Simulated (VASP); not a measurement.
Wanted: the native input for a VASP 6.6.1 run.

* Task: relaxation of cell and atoms
* Functional: optB88-vdW
* Potentials or basis: VASP PAW PBE potentials, release 64 (Zn, Cu)
* Cutoff: 780 eV
* k mesh: 12 × 12 × 12
* Occupations: gaussian, width 0.04 eV
* Spin: no spin polarisation
* Tolerance level: tight
* Purpose: cell
* Passes: 3
* Further INCAR settings: ALGO = Normal; EDIFF = 1e-07

ZnCu:

```
Zn Cu
1.0
     2.97416    0.00000    0.00000
     0.00000    2.97416    0.00000
     0.00000    0.00000    2.97416
Zn Cu
1 1
Direct
  0.50000 0.50000 0.50000
  0.00000 0.00000 0.00000
```

These files were run (other wordings do the same):

POSCAR

```
ZnCu
1.0
    2.9741603123      0.0000000000      0.0000000000
    0.0000000000      2.9741603123      0.0000000000
    0.0000000000      0.0000000000      2.9741603123
Zn Cu
1 1
Direct
    0.5000000000      0.5000000000      0.5000000000
    0.0000000000      0.0000000000      0.0000000000
```

INCAR.step1

```
GGA = BO
LUSE_VDW = T
AGGAC = 0.0
PARAM1 = 0.1833333333
PARAM2 = 0.22
ISMEAR = 0
SIGMA = 0.04
LWAVE = F
LCHARG = F
NSW = 80
PREC = Accurate
LASPH = T
LREAL = F
ALGO = Normal
EDIFF = 1E-7
NELM = 120
GGA_COMPAT = F
IBRION = 2
ISIF = 3
EDIFFG = -0.002
NELMIN = 4
ENCUT = 780
POTIM = 0.5
```

INCAR.step4

```
GGA = BO
LUSE_VDW = T
AGGAC = 0.0
PARAM1 = 0.1833333333
PARAM2 = 0.22
ISMEAR = 0
SIGMA = 0.04
LWAVE = F
LCHARG = F
PREC = Accurate
LASPH = T
LREAL = F
ALGO = Normal
EDIFF = 1E-7
NELM = 120
GGA_COMPAT = F
ISIF = 2
ENCUT = 780
```

KPOINTS

```
Automatic mesh
0
Gamma
  12 12 12
  0 0 0
```

Potentials or basis: VASP PAW PBE potentials, release 64 (Zn, Cu).

Run with:

```sh
$ cat potpaw_PBE.64/Zn/POTCAR potpaw_PBE.64/Cu/POTCAR > POTCAR
$ cp INCAR.step1 INCAR
$ cp POSCAR.step1 POSCAR
$ mpirun -np 1 vasp_std > vasp.out
$ cp CONTCAR POSCAR
$ mpirun -np 1 vasp_std > vasp.out
$ cp CONTCAR POSCAR
$ mpirun -np 1 vasp_std > vasp.out
$ cp CONTCAR POSCAR
$ cp INCAR.step4 INCAR
$ mpirun -np 1 vasp_std > vasp.out
```

It gave:

```
Relaxed volume                        : 13.04 Å³/atom
Relaxed cell                          : a = 2.966 Å, b = 2.966 Å, c = 2.966 Å, α = 90.00°, β = 90.00°, γ = 90.00°
Space group after relaxing (to 0.1 Å) : Pm-3m (No. 221)
Energy gained by relaxing             : 0.3 meV/atom
Ionic steps                           : 28
Pressure after relaxing               : 0.0 GPa
Band gap on the k mesh                : zero (an odd number of electrons rules out a gap without spin polarisation)
```

Caveat: the PAW data sets were made with another functional, which shifts forces and pressure a little.

It took 8.4 min on 1 thread of Intel(R) Xeon(R) 6975P-C (Granite Rapids), on a shared host, peak memory 0.38 GiB.
